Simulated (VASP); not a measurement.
Input of a VASP 6.6.1 run:

Contents of INCAR:

```
PREC = Accurate
ENCUT = 520
EDIFF = 1E-7
ISMEAR = 0
SIGMA = 0.1
LREAL = False
LASPH = True
NELM = 100
ALGO = Normal
ISIF = 2
LWAVE = False
LCHARG = True
GGA = PS
LELF = True
LVHAR = True
NBANDS = 12
```

File KPOINTS:

```
regular mesh
0
Gamma
  15 15 15
```

POSCAR

```
As
1.0
    1.8907311320      1.0916141280      3.3668662233
   -1.8907311320      1.0916141280      3.3668662233
    0.0000000000     -2.1832282560      3.3668662233
As
2
Direct
    0.2302033416      0.2302033416      0.2302033416
    0.7697966584      0.7697966584      0.7697966584
```

Potentials or basis: VASP PAW PBE potentials, release 64 (As).

Command:

```sh
$ cat potpaw_PBE.64/As/POTCAR > POTCAR
$ mpirun -np 1 vasp_std > vasp.out
```

Problem. Predict the pressure.

Solution. 0.4 GPa.

Problem. What does it give for the largest force?

Solution. 0.057 eV/Å.

Problem. What does it give for the band gap on the k mesh?

Solution. Zero (bands 5 and 6 overlap by 0.14 eV).

Forces on the atoms (eV/Å):
```
As   0.000  0.000  0.057
As   0.000  0.000 -0.057
```

Caveat: the PAW data sets were made with another functional, which shifts forces and pressure a little.

The PBEsol single point behind this (2 atoms in its input) took 66 s (wall time) on one MPI rank of AMD EPYC 9R45 (Zen 5). The host was shared, so the time is rough.
